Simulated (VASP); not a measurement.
# BeSe (F-43m) in VASP: G0W0 quasiparticle levels with PBE

Aim: the G0W0 quasiparticle levels of BeSe with PBE.

All numbers are computed with VASP 6.6.1; they aren't measurements. Logs are shortened: lines on timing, memory, paths and dates and some standing lists are left out, and cuts for length are marked.

### Step 1. The cell of the first run

The structure is cubic, space group F-43m (No. 216). Conventional cell: a = 5.162 Å, b = 5.162 Å, c = 5.162 Å, α = 90.00°, β = 90.00°, γ = 90.00°. Within 3.0 Å of Be (site symmetry -43m) lie 4 Se at 2.24 Å. Within 3.0 Å of Se (site symmetry -43m) lie 4 Be at 2.24 Å.

### Step 2. G0W0 quasiparticle levels, PBE

POSCAR

```
BeSe
1.0
    0.0000000000      2.5810355899      2.5810355899
    2.5810355899      0.0000000000      2.5810355899
    2.5810355899      2.5810355899      0.0000000000
Be Se
1 1
Direct
    0.0000000000      0.0000000000      0.0000000000
    0.2500000000      0.2500000000      0.2500000000
```

INCAR.step1

```
ALGO = Normal
EDIFF = 1E-8
ENCUT = 500
GGA = PE
ISMEAR = 0
LASPH = T
LCHARG = F
LREAL = F
LWAVE = T
NELM = 80
PREC = Accurate
SIGMA = 0.01
```

INCAR.step2

```
ALGO = Exact
EDIFF = 1E-8
ENCUT = 500
GGA = PE
ISMEAR = 0
ISTART = 1
LASPH = T
LCHARG = F
LOPTICS = T
LREAL = F
LWAVE = T
NBANDS = 49
NELM = 1
PREC = Accurate
SIGMA = 0.01
```

INCAR.step3

```
ALGO = EVGW0
EDIFF = 1E-8
ENCUT = 500
ENCUTGW = 200.0
GGA = PE
ISMEAR = 0
ISTART = 1
LASPH = T
LCHARG = F
LREAL = F
LWAVE = F
NBANDS = 49
NBANDSGW = 12
NELMGW = 1
NOMEGA = 96
OMEGAMAX = 20
PREC = Accurate
PRECFOCK = Fast
SIGMA = 0.01
```

KPOINTS

```
k-points
0
Gamma
  4 4 4
```

Potentials or basis: VASP PAW PBE potentials, release 64 (Be_GW, Se_GW).

Launch:

```bash
cat potpaw_PBE.64/Be_GW/POTCAR potpaw_PBE.64/Se_GW/POTCAR > POTCAR
cp INCAR.step1 INCAR
mpirun -np 1 vasp_std > vasp.out
cp INCAR.step2 INCAR
mpirun -np 1 vasp_std > vasp.out
cp INCAR.step3 INCAR
mpirun -np 1 vasp_std > vasp.out
```

OUTCAR:

```text
EDIFF = 1E-8
   ENCUT = 500
   ENCUTGW = 200.0
   GGA = PE
   ISMEAR = 0
   ISTART = 1
   LASPH = T
   LREAL = F
   NELMGW = 1
   PREC = Accurate
   PRECFOCK = Fast

 ion  position               nearest neighbor table
   1  0.000  0.000  0.000-   2 2.24   2 2.24   2 2.24   2 2.24
   2  0.250  0.250  0.250-   1 2.24   1 2.24   1 2.24   1 2.24

  LATTYP: Found a face centered cubic cell.
 ALAT       =     5.1620711798

  Lattice vectors:

 A1 = (   0.0000000000,   2.5810355899,   2.5810355899)
 A2 = (   2.5810355899,   0.0000000000,   2.5810355899)
 A3 = (   2.5810355899,   2.5810355899,   0.0000000000)

Analysis of symmetry for initial positions (statically):
=====================================================================
 Subroutine PRICEL returns:
 Original cell was already a primitive cell.

 Routine SETGRP: Setting up the symmetry group for a
 face centered cubic supercell.

 Subroutine GETGRP returns: Found 24 space group operations
 (whereof 24 operations were pure point group operations)
 out of a pool of 48 trial point group operations.

The static configuration has the point symmetry T_d .

Analysis of symmetry for dynamics (positions and initial velocities):
=====================================================================
 Subroutine PRICEL returns:
 Original cell was already a primitive cell.

 Routine SETGRP: Setting up the symmetry group for a
 face centered cubic supercell.

 Subroutine GETGRP returns: Found 24 space group operations
 (whereof 24 operations were pure point group operations)
 out of a pool of 48 trial point group operations.

The dynamic configuration has the point symmetry T_d .

 Subroutine INISYM returns: Found 24 space group operations
 (whereof 24 operations are pure point group operations),
 and found     1 'primitive' translations

----------------------------------------------------------------------------------------

                                     Primitive cell

  volume of cell :      34.3884

  direct lattice vectors                    reciprocal lattice vectors
     0.000000000  2.581035590  2.581035590    -0.193720692  0.193720692  0.193720692
     2.581035590  0.000000000  2.581035590     0.193720692 -0.193720692  0.193720692
     2.581035590  2.581035590  0.000000000     0.193720692  0.193720692 -0.193720692

  length of vectors
     3.650135536  3.650135536  3.650135536     0.335534081  0.335534081  0.335534081

  position of ions in fractional coordinates (direct lattice)
     0.000000000  0.000000000  0.000000000
     0.250000000  0.250000000  0.250000000

  ion indices of the primitive-cell ions
   primitive index   ion index
                 1           1
                 2           2

----------------------------------------------------------------------------------------

 KPOINTS: k-points

Automatic generation of k-mesh.
 Grid dimensions read from file:
 generate k-points for:    4    4    4

 Generating k-lattice:

  Cartesian coordinates                     Fractional coordinates (reciprocal lattice)
    -0.048430173  0.048430173  0.048430173     0.250000000  0.000000000  0.000000000
     0.048430173 -0.048430173  0.048430173     0.000000000  0.250000000  0.000000000
     0.048430173  0.048430173 -0.048430173     0.000000000  0.000000000  0.250000000

  Length of vectors
     0.083883520  0.083883520  0.083883520

  Shift w.r.t. Gamma in fractional coordinates (k-lattice)
     0.000000000  0.000000000  0.000000000

 Subroutine IBZKPT returns following result:
 ===========================================

 Found      8 irreducible k-points:

 Following reciprocal coordinates:
            Coordinates               Weight
  0.000000  0.000000  0.000000      1.000000
  0.250000  0.000000  0.000000      8.000000
  0.500000  0.000000  0.000000      4.000000
  0.250000  0.250000  0.000000      6.000000
  0.500000  0.250000  0.000000     24.000000
 -0.250000  0.250000  0.000000     12.000000
  0.500000  0.500000  0.000000      3.000000
 -0.250000  0.500000  0.250000      6.000000
   k-points           NKPTS =      8   k-points in BZ     NKDIM =     64   number of bands    NBANDS=     49
   number of dos      NEDOS =    301   number of ions     NIONS =      2
   total plane-waves  NPLWV =  21952
   dimension x,y,z NGX =    28 NGY =   28 NGZ =   28
   dimension x,y,z NGXF=    56 NGYF=   56 NGZF=   56
   ions per type =               1   1
   NGX,Y,Z   is equivalent  to a cutoff of  12.75, 12.75, 12.75 a.u.
   NGXF,Y,Z  is equivalent  to a cutoff of  25.51, 25.51, 25.51 a.u.
 SYSTEM =  unknown system
   PREC   = accura    normal or accurate (medium, high low for compatibility)
   ISTART =      1    job   : 0-new  1-cont  2-samecut
   ICHARG =      0    charge: 1-file 2-atom 10-const
   ISPIN  =      1    spin polarized calculation?
   LNONCOLLINEAR =      F non collinear calculations
   LSORBIT =      F    spin-orbit coupling
   LASPH  =      T    aspherical Exc in radial PAW
   ENCUT  =  500.0 eV  36.75 Ry    6.06 a.u.   6.66  6.66  6.66*2*pi/ulx,y,z
   NELM   =     60;   NELMIN=  2; NELMDL=  0     # of ELM steps
   EDIFF  = 0.1E-07   stopping-criterion for ELM
   LREAL  =      F    real-space projection
   EDIFFG = 0.1E-06   stopping-criterion for IOM
   NSW    =      0    number of steps for IOM
   IBRION =     -1    ionic relax: 0-MD 1-quasi-New 2-CG
   NFREE  =      0    steps in history (QN), initial steepest desc. (CG)
   ISIF   =      0    stress and relaxation
   ISYM   =      3    0-nonsym 1-usesym 2-fastsym
   POTIM  = 0.5000    time-step for ionic-motion
   TEBEG  =    0.0;   TEEND  =   0.0 temperature during run
   PSTRESS=    0.0 pullay stress
   NELECT =       8.0000    total number of electrons
   NUPDOWN=      -1.0000    fix difference up-down
   EMIN   =  10.00;   EMAX   =-10.00  energy-range for DOS
   EFERMI =   0.00;   METHOD = LEGACY
   ISMEAR =     0;   SIGMA  =   0.01  broadening in eV -4-tet -1-fermi 0-gaus
   EFERMI_NEDOS =   21; number of points for ismear=-14 and -15
   IALGO  =     38    algorithm
   IMIX   =      4    mixing-type and parameters
     AMIX     =   0.40;   BMIX     =  1.00
     AMIX_MAG =   1.60;   BMIX_MAG =  1.00
  volume/ion in A,a.u.               =      17.19       116.03
  Fermi-wavevector in a.u.,A,eV,Ry     =   1.006856  1.902683 13.793037  1.013760
  Thomas-Fermi vector in A             =   2.139625
   LORBIT       =      0    0 simple, 1 ext, 2 COOP (PROOUT), +10 PAW based schemes
   GGA     = PE    functional components
   LHFCALC =     T    Hartree Fock is set to
   PRECFOCK=fast      Normal, Fast or Accurate (Low or Medium for compatibility)
   ENCUT4O =  -1.0   cutoff for four orbital integrals eV
   NKREDX  =     1    reduce k-point grid by
   NKREDY  =     1    reduce k-point grid by
   NKREDZ  =     1    reduce k-point grid by
   AEXX    =    1.0000 exact exchange contribution
   HFSCREEN=    0.0000 screening length (either q_TF or 0.3 A-1)
   HFSCREENC=   0.0000 screening length for correlation (either q_TF or 0.3 A-1)
   ENCUTFOCK=  -1.0 apply spherical cutoff to Coloumb kernel
   IVDW    =     0    specifies the selected vdW correction
   LEPSILON=     F    determine dielectric tensor
   LRPA    =     F    only Hartree local field effects (RPA)
   LRPAFORCE           =     F    calculate RPA forces
   ENCUTGW             = 200.0    cutoff for response function in eV
   ENCUTGWSOFT         = 160.0    soft cutoff for Coulomb kernel in GW response function in eV
   ENCUTLF             =  -1.0    cutoff for local field effects
   NELMGW              =     1    number of iterations in solving QP/BSE equation
   NELMHF              =     1    number of iterations in the inner HF iteration
   NKREDLFX            =     1    NKREDLFY  =   1   NKREDLFZ  =   1
 non-spin polarized calculation
 Gauss-broadening in eV      SIGMA  =   0.01
  energy-cutoff  :      500.00
  volume of cell :       34.39
 maximum number of plane-waves:       893
 NGX is ok and might be reduce to    28
  NGX = 16; NGY = 16; NGZ = 16
   NGX = 13   NGY = 13   NGZ = 13
 maximum number of plane-waves:       229

 QP shifts <psi_nk| G(iteration)W_0 |psi_nk>: iteration 1
 for sc-GW calculations column KS-energies equals QP-energies in previous step
 and V_xc(KS)=  KS-energies - (<T + V_ion + V_H > + <T+V_H+V_ion>^1  + <V_x>^1)

 k-point   1 :       0.0000    0.0000    0.0000
  band No.  KS-energies  QP-energies   sigma(KS)   V_xc(KS)     V^pw_x(r,r')   Z            occupation Imag(sigma)

      1     -10.7853     -11.6882     -13.3573     -12.1896     -20.0696       0.7732       2.0000       1.3449
      2       2.9490       2.2910     -13.3377     -12.5092     -15.0635       0.7943       2.0000       0.0300
      3       2.9490       2.2910     -13.3377     -12.5092     -15.0635       0.7943       2.0000       0.0300
      4       2.9490       2.2910     -13.3377     -12.5092     -15.0635       0.7943       2.0000       0.0300
      5       7.2116       7.9090      -9.1101      -9.9842      -5.0324       0.7979       0.0000      -0.0529
      6       7.9437       8.6110      -8.9579      -9.8061      -4.8453       0.7867       0.0000      -0.0549
      7       7.9437       8.6110      -8.9579      -9.8061      -4.8453       0.7867       0.0000      -0.0549
      8       7.9437       8.6110      -8.9579      -9.8061      -4.8453       0.7867       0.0000      -0.0549
      9      14.9022      15.0561      -8.0659      -8.2700      -2.3691       0.7540       0.0000      -0.2683
     10      15.4258      16.0027      -9.2441      -9.9903      -4.2431       0.7732       0.0000      -0.1993
     11      15.4258      16.0027      -9.2441      -9.9903      -4.2431       0.7732       0.0000      -0.1993
     12      17.4599      17.6781      -7.7891      -8.0719      -2.1315       0.7717       0.0000      -0.3726

 k-point   2 :       0.2500    0.0000    0.0000
  band No.  KS-energies  QP-energies   sigma(KS)   V_xc(KS)     V^pw_x(r,r')   Z            occupation Imag(sigma)
[... 97 lines left out ...]
      1      -8.9773      -9.5139     -13.8417     -13.1067     -20.1197       0.7301       2.0000       0.9584
      2      -1.4292      -2.4129     -12.3937     -11.0715     -15.4160       0.7440       2.0000       0.0790
      3      -0.8104      -1.7272     -12.0859     -10.8806     -14.6962       0.7606       2.0000       0.0623
      4      -0.3054      -1.1652     -11.9576     -10.8361     -14.3099       0.7666       2.0000       0.0506
      5       9.0761       9.4850      -9.0423      -9.5569      -4.9986       0.7947       0.0000      -0.0599
      6      10.0153      10.7307      -8.7587      -9.6872      -3.9035       0.7705       0.0000      -0.0824
      7      10.3086      10.8070      -8.5138      -9.1501      -4.0395       0.7832       0.0000      -0.0713
      8      10.8922      11.6139      -9.8923     -10.8396      -5.1704       0.7619       0.0000      -0.0920
      9      16.2086      16.8278      -9.9175     -10.7628      -3.9460       0.7326       0.0000      -0.3950
     10      16.4465      17.1700      -9.4415     -10.4125      -3.5936       0.7451       0.0000      -0.3550
     11      18.9130      19.5835      -9.2418     -10.1144      -3.2875       0.7683       0.0000      -0.5311
     12      19.7843      20.2616      -9.0195      -9.6250      -3.0492       0.7881       0.0000      -0.7593
```

Run time: 74 s. Hardware: 1 thread of Intel Xeon Platinum 8259CL at 2.50GHz (Skylake/Cascade Lake), shared host; peak memory 0.35 GiB.

Results:

* Quasiparticle gap: 3.62 eV
* Least direct quasiparticle gap: 5.62 eV
* Band gap of the starting levels on the mesh: 2.63 eV
* Least direct gap of the starting levels on the mesh: 4.26 eV

Caveat: the k points lie up to 0.53 Å⁻¹ apart; bands, screening cutoff and mesh are small and nothing is extrapolated, so the quasiparticle values aren't converged.
